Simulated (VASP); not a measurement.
Here is a VASP 6.6.1 calculation.

Contents of INCAR:

```
SYSTEM = CoSi2
PREC     = Accurate       ! precision mode
ENCUT    = 600            ! plane-wave cutoff, eV
EDIFF    = 1E-6           ! SCF threshold, eV
ISMEAR   = 1              ! smearing method
SIGMA    = 0.1            ! smearing width, eV
LREAL    = .FALSE.        ! projectors in reciprocal space
LASPH    = .TRUE.         ! aspherical terms in the spheres
NELM     = 120            ! most SCF steps
ALGO     = Normal         ! electronic algorithm
ISIF     = 2              ! what is computed and relaxed
LWAVE    = .FALSE.        ! write WAVECAR
LCHARG   = .FALSE.        ! write CHGCAR
GGA      = PE             ! functional
NBANDS   = 16             ! bands
GGA_COMPAT= .FALSE.
```

Contents of KPOINTS:

```
Automatic mesh
0
G
  13 13 13
  0 0 0
```

Contents of POSCAR:

```
CoSi2
1.0
    0.0000000000      2.6801443716      2.6801443716
    2.6801443716      0.0000000000      2.6801443716
    2.6801443716      2.6801443716      0.0000000000
Co Si
1 2
Direct
    0.0000000000      0.0000000000      0.0000000000
    0.7500000000      0.7500000000      0.7500000000
    0.2500000000      0.2500000000      0.2500000000
```

Potentials or basis: VASP PAW PBE potentials, release 64 (Co, Si).

The run is started by

```bash
$ cat potpaw_PBE.64/Co/POTCAR potpaw_PBE.64/Si/POTCAR > POTCAR
$ mpirun -np 1 vasp_std > vasp.out
```

Task: What does it give for the pressure?

Result: -0.3 GPa.

Task: Estimate the band gap on the k mesh.

Result: Zero (an odd number of electrons rules out a gap without spin polarisation).

Caveat: an odd number of electrons without spin polarisation forces a metal; a magnetic or distorted state may lie lower. Spin polarisation is off, so any magnetic state and its effect on volume and gap are missing.

The PBE single point behind this (3 atoms in its input) took 1.9 min of wall time on one MPI rank of Intel Xeon 8481C. The host was shared with other jobs, which can slow a run.
